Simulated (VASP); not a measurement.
# MnHg in VASP: a series of runs, part 2 of 2

VASP 6.6.1. Earlier steps stand in the parts before.

### 3 Relaxation of cell and atoms, PBE

This run uses another cell than the first one, of 17.91 Å³/atom.

Contents of INCAR:

```
SYSTEM = MnHg
PREC = Accurate
ENCUT = 600
EDIFF = 1E-6
ISMEAR = 0
SIGMA = 0.1
LREAL = .False.
LASPH = .True.
NELM = 80
ALGO = Fast
ISIF = 3
LWAVE = .False.
LCHARG = .False.
GGA = PE
IBRION = 2
NSW = 80
EDIFFG = -0.01
```

Contents of KPOINTS:

```
Automatic mesh
0
Gamma
  12 12 12
  0 0 0
```

Contents of POSCAR:

```
MnHg
1.0
    3.2880000000      0.0000000000      0.0000000000
    0.0000000000      3.2880000000      0.0000000000
    0.0000000000      0.0000000000      3.3130000000
Mn Hg
1 1
Direct
    0.5000000000      0.5000000000      0.5000000000
    0.0000000000      0.0000000000      0.0000000000
```

Potentials or basis: VASP PAW PBE potentials, release 64 (Mn_pv, Hg).

Launch:

```sh
$ cat potpaw_PBE.64/Mn_pv/POTCAR potpaw_PBE.64/Hg/POTCAR > POTCAR
$ mpirun -np 1 vasp_std > vasp.out
```

OUTCAR:

```text
SYSTEM = MnHg
   PREC = Accurate
   ENCUT = 600
   EDIFF = 1E-6
   ISMEAR = 0
   LREAL = .False.
   LASPH = .True.
   NELM = 80
   ISIF = 3
   GGA = PE
   IBRION = 2
   NSW = 80
   EDIFFG = -0.01

 ion  position               nearest neighbor table
   1  0.500  0.500  0.500-   2 2.85   2 2.85   2 2.85   2 2.85   2 2.85   2 2.85   2 2.85   2 2.85

   2  0.000  0.000  0.000-   1 2.85   1 2.85   1 2.85   1 2.85   1 2.85   1 2.85   1 2.85   1 2.85

  LATTYP: Found a simple tetragonal cell.
 ALAT       =     3.2880000000
 C/A-ratio  =     1.0076034063

  Lattice vectors:

 A1 = (   3.2880000000,   0.0000000000,   0.0000000000)
 A2 = (   0.0000000000,   3.2880000000,   0.0000000000)
 A3 = (   0.0000000000,   0.0000000000,   3.3130000000)

Analysis of symmetry for initial positions (statically):
=====================================================================
 Subroutine PRICEL returns:
 Original cell was already a primitive cell.

 Routine SETGRP: Setting up the symmetry group for a
 simple tetragonal supercell.

 Subroutine GETGRP returns: Found 16 space group operations
 (whereof 16 operations were pure point group operations)
 out of a pool of 16 trial point group operations.

The static configuration has the point symmetry D_4h.
[... 171 lines left out ...]
  -------------------------------------------------------------------------------------
  Total       -2.9871797     -2.9871797     -3.0051710      0.0000000     -0.0000000      0.0000000
  in kB     -133.6247414   -133.6247414   -134.4295401      0.0000000     -0.0000000      0.0000000
  external PRESSURE =    -133.8930076 kB  Pullay stress =       0.0000000 kB
[... 203 lines left out ...]
--------------------------------------- Ionic step        7  -------------------------------------------

 number of electron      25.0000000 magnetization

 Free energy of the ion-electron system (eV)
  ---------------------------------------------------
  ext. energy  EPLUGINS =         0.00000000
  ---------------------------------------------------
  free energy    TOTEN  =        -7.30114308 eV

  energy without entropy =       -7.28293521  energy(sigma->0) =       -7.29203915

 E-fermi :   6.2597     XC(G=0): -12.5541

 val. band max:        6.2564045998   @ k =   0.1667   0.0000   0.0000
 cond. band min:       6.2623605028   @ k =   0.1667   0.1667   0.2500
 fundamental gap:      0.0059559030
 Fermi energy:         6.2597376688

 k-point     1 :       0.0000    0.0000    0.0000
  band No.  band energies     occupation
      1     -41.4363      2.00000
      2     -41.4346      2.00000
      3     -41.4346      2.00000
      4      -3.6861      2.00000
      5      -2.2357      2.00000
      6      -2.2210      2.00000
[... 433 lines left out ...]
      3     -41.4321      2.00000
      4      -2.1144      2.00000
      5      -1.9443      2.00000
      6      -1.2037      2.00000
[... 8 lines left out ...]
     15       7.3662      0.00000
     16      10.5337      0.00000

 [... further k-points ...]

------------------------ aborting loop because EDIFF is reached ----------------------------------------

  FORCE on cell =-STRESS in cart. coord.  units (eV):
  Direction    XX          YY          ZZ          XY          YZ          ZX
  --------------------------------------------------------------------------------------
  -------------------------------------------------------------------------------------
  Total        0.0112595      0.0112595     -0.0167962      0.0000000      0.0000000      0.0000000
  in kB        0.5738786      0.5738786     -0.8560766      0.0000000      0.0000000      0.0000000
  external PRESSURE =       0.0972269 kB  Pullay stress =       0.0000000 kB
[... 17 lines left out ...]
  FREE ENERGIE OF THE ION-ELECTRON SYSTEM (eV)
  ---------------------------------------------------
  free  energy   TOTEN  =        -7.3011430836 eV

  energy  without entropy=       -7.2829352092  energy(sigma->0) =       -7.29203915

 reached required accuracy - stopping structural energy minimisation
```

OSZICAR:

```text
N       E                     dE             d eps       ncg     rms          rms(c)
DAV:   1     0.231153438467E+03    0.23115E+03   -0.16035E+04  6280   0.194E+03
DAV:   2    -0.513314787851E+00   -0.23167E+03   -0.22883E+03  6472   0.466E+02
DAV:   3    -0.809281221789E+01   -0.75795E+01   -0.75232E+01  6960   0.970E+01
[... 64 lines left out ...]
       N       E                     dE             d eps       ncg     rms          rms(c)
DAV:   1    -0.730115628960E+01   -0.12037E-04   -0.24497E-04  6400   0.197E-01    0.310E-02
RMM:   2    -0.730115375653E+01    0.25331E-05   -0.11351E-04  6266   0.103E-01    0.264E-02
RMM:   3    -0.730114323648E+01    0.10520E-04   -0.28183E-05  6077   0.540E-02    0.619E-03
RMM:   4    -0.730114308356E+01    0.15293E-06   -0.10338E-06  3280   0.868E-03
   7 F= -.73011431E+01 E0= -.72920391E+01  d E =-.185712E-04
```

Run time: 4.6 min. Hardware: 1 thread of Intel Xeon Platinum 8559C (Emerald Rapids), shared host; peak memory 0.31 GiB.

Results:

* Free energy: -7.3011 eV
* Relaxed volume: 15.72 Å³/atom
* Relaxed cell: a = 3.149 Å, b = 3.149 Å, c = 3.171 Å, α = 90.00°, β = 90.00°, γ = 90.00°
* Space group after relaxing (to 0.1 Å): Pm-3m (No. 221)
* Energy gained by relaxing: 105.0 meV/atom
* Ionic steps: 7
* Pressure after relaxing: 0.0 GPa
* Band gap on the k mesh: zero (an odd number of electrons rules out a gap without spin polarisation)

The path:
```csv
step,energy change (eV),largest force (eV/Å),pressure (GPa),volume (Å³)
1,0.0000,0.0000,-13.39,35.82
2,-0.0699,0.0000,17.51,28.61
3,-0.2099,0.0000,-0.15,31.49
4,-0.2100,0.0000,0.12,31.41
5,-0.2100,0.0000,-0.13,31.46
6,-0.2100,0.0000,-0.08,31.44
7,-0.2100,0.0000,0.01,31.43
```

Final structure:
```
CELL_PARAMETERS angstrom
3.14875 0.00000 0.00000
0.00000 3.14875 0.00000
0.00000 0.00000 3.17052
ATOMIC_POSITIONS crystal
Mn 0.50000 0.50000 0.50000
Hg 0.00000 0.00000 0.00000
```

Caveat: spin-orbit coupling is left out, which moves the levels of the heavy elements; the run has no spin polarisation. Spin polarisation is off, so any magnetic state and its effect on volume and gap are missing.

### 4 Single point, PBE, collinear spin, ferromagnetic start

This run uses another cell than the first one, of 17.91 Å³/atom.

Contents of INCAR:

```
PREC = Accurate
ENCUT = 520
EDIFF = 1E-6
ISMEAR = 0
SIGMA = 0.1
LREAL = F
LASPH = T
NELM = 150
ALGO = Normal
ISIF = 2
LWAVE = F
LCHARG = F
ISPIN = 2
MAGMOM = 1.55 -0.06
LORBIT = 11
NUPDOWN = 1.25
LMAXMIX = 4
GGA = PE
NBANDS = 24
```

Contents of KPOINTS:

```
Automatic mesh
0
Gamma
  12 12 12
```

POSCAR is that of step 3.

Launch:

```sh
$ cat potpaw_PBE.64/Mn_pv/POTCAR potpaw_PBE.64/Hg/POTCAR > POTCAR
$ mpirun -np 1 vasp_std > vasp.out
```

Wall time 78 s (1 thread of Intel Xeon 6975P-C (Granite Rapids), shared host); peak memory 0.35 GiB.

The run converged. Its results:

| Quantity | Value |
| --- | --- |
| Free energy | -7.3944 eV |
| Pressure | -10.5 GPa |
| Net moment | 1.25 μB per cell |
| Site moments | Mn +1.40; Hg -0.08 μB |
| Valence electrons inside the program's atomic spheres | Mn 11.46; Hg 10.55 |

Stress tensor (GPa, compression positive):
```
-10.59   0.00   0.00
  0.00 -10.59   0.00
  0.00   0.00 -10.38
```

Caveat: the cell stands under tension; spin-orbit coupling is left out, which moves the levels of the heavy elements; the total moment is fixed, so each spin has its own Fermi level.

### 5 Summary

```tsv
task	spin	fixed moment (μB)	cell	cutoff (eV)	gap on the mesh (eV)	pressure (GPa)	moment (μB)
single point	collinear, ferromagnetic start	-	a = 3.324 Å, 2 atoms	520	none	0.4	3.94
relaxation of cell and atoms	off	-	relaxed from a = 3.288, b = 3.288, c = 3.313 Å, 2 atoms	600	none	0.0	-
single point	collinear, ferromagnetic start	1.25	a = 3.288, b = 3.288, c = 3.313 Å, 2 atoms	520	-	-10.5	1.25
```

Alike in all rows: level PBE; potentials or basis VASP PAW PBE potentials, release 64 (Mn_pv, Hg); k mesh 12 × 12 × 12; smearing gaussian 0.1 eV.

Caveats: spin-orbit coupling is left out, which moves the levels of the heavy elements; the cell stands under tension (at least some runs); the total moment is fixed, so each spin has its own Fermi level (at least some runs).

Absolute energies hang on the potentials; compare differences alone.
